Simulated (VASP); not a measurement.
## Sb: single point with LDA

The system is Sb, a sheet with vacuum.

```
Sb
1.0
     4.08000    0.00000    0.00000
    -2.04000    3.53338    0.00000
     0.00000    0.00000   15.65000
Sb
2
Direct
  0.33333 0.66667 0.44728
  0.66667 0.33333 0.55272
```

```
Program                : VASP 6.6.1
Task                   : single point
Functional             : LDA
Potentials or basis    : VASP PAW LDA potentials, release 64 (Sb)
Cutoff                 : 400 eV
k mesh                 : 12 × 12 × 1
Occupations            : gaussian, width 0.03 eV
Spin                   : no spin polarisation
Dipole correction      : yes
Further INCAR settings : ALGO = Normal; EDIFF = 1e-06; NBANDS = 12; NELMDL = -8
```

```
Largest force          : 0.346 eV/Å
Band gap on the k mesh : 1.15 eV (least direct gap 1.52 eV)
```

Forces in eV/Å, atoms in the order of the input:
```
Sb   0.000  0.000  0.346
Sb   0.000  0.000 -0.346
```

Levels at points of the mesh, in eV from the valence-band top:
| k point | band 1 | band 2 | band 3 | band 4 | band 5 | band 6 | band 7 | band 8 | band 9 | band 10 |
| --- | --- | --- | --- | --- | --- | --- | --- | --- | --- | --- |
| (0.00, 0.00, 0.00) | -11.48 | -6.45 | -0.73 | 0.00 | 0.00 | 1.52 | 2.77 | 2.77 | 4.47 | 4.63 |
| (0.50, 0.00, 0.00) | -9.51 | -7.91 | -3.06 | -1.60 | -1.57 | 1.54 | 2.30 | 3.49 | 4.95 | 6.82 |

It took 42 s on 1 thread of Intel(R) Xeon(R) Processor (Emerald Rapids) (shared host), peak memory 0.21 GiB.

Caveat: spin-orbit coupling is left out, which moves the levels of the heavy elements.
